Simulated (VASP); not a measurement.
Write the native input for VASP 6.6.1 that does the following.

```yaml
Task: single point
Functional: PBEsol
Potentials_or_basis: VASP PAW PBE potentials, release 64 (W_sv)
Cutoff: 520 eV
k_mesh: 8 × 8 × 8
Occupations: gaussian, width 0.15 eV
Spin: no spin polarisation
Dipole_correction: no
Further_INCAR_settings: ALGO = Fast; EDIFF = 1e-07; NBANDS = 66
```

The structure of W lies in POSCAR:

```
W
1.0
    5.2333251514      0.0000000000      0.0000000000
    0.0000000000      5.2333251514      0.0000000000
    0.0000000000      0.0000000000      4.6294799416
W
8
Direct
    0.0000000000      0.0000000000      0.0000000000
    0.5000000000      0.5000000000      0.5000000000
    0.0000000000      0.5000000000      0.2500000000
    0.0000000000      0.5000000000      0.7500000000
    0.2500000000      0.0000000000      0.5000000000
    0.7500000000      0.0000000000      0.5000000000
    0.5000000000      0.7500000000      0.0000000000
    0.5000000000      0.2500000000      0.0000000000
```

This cell differs from its parent crystal: strain +0.040 along x and y, -0.080 along z.

One way to write it, as run:

INCAR

```
SYSTEM = W
PREC = Accurate ; ENCUT = 520
EDIFF = 1E-7 ; ISMEAR = 0
SIGMA = 0.15 ; LREAL = .False.
LASPH = .True. ; NELM = 100
ALGO = Fast ; ISIF = 2
LWAVE = .False. ; LCHARG = .False.
GGA = PS ; NBANDS = 66
```

KPOINTS

```
regular mesh
0
Gamma
  8 8 8
  0 0 0
```

Potentials or basis: VASP PAW PBE potentials, release 64 (W_sv).

Run with:

```console
$ cat potpaw_PBE.64/W_sv/POTCAR > POTCAR
$ mpirun -np 1 vasp_std > vasp.out
```

It gave:

```
Pressure               : 7.4 GPa
Largest force          : 0.250 eV/Å
Band gap on the k mesh : zero (bands 56 and 57 overlap by 1.33 eV)
```

Caveat: the cell differs from its parent crystal (strain +0.040 along x and y, -0.080 along z); the stress differs along the axes, from -11 to 45 GPa; the PAW data sets were made with another functional, which shifts forces and pressure a little; spin-orbit coupling is left out, which moves the levels of the heavy elements.

Run time: 27 min on 1 thread of AMD EPYC 7R43 64-Core Processor (Zen 3), on a shared host, peak memory 0.47 GiB.
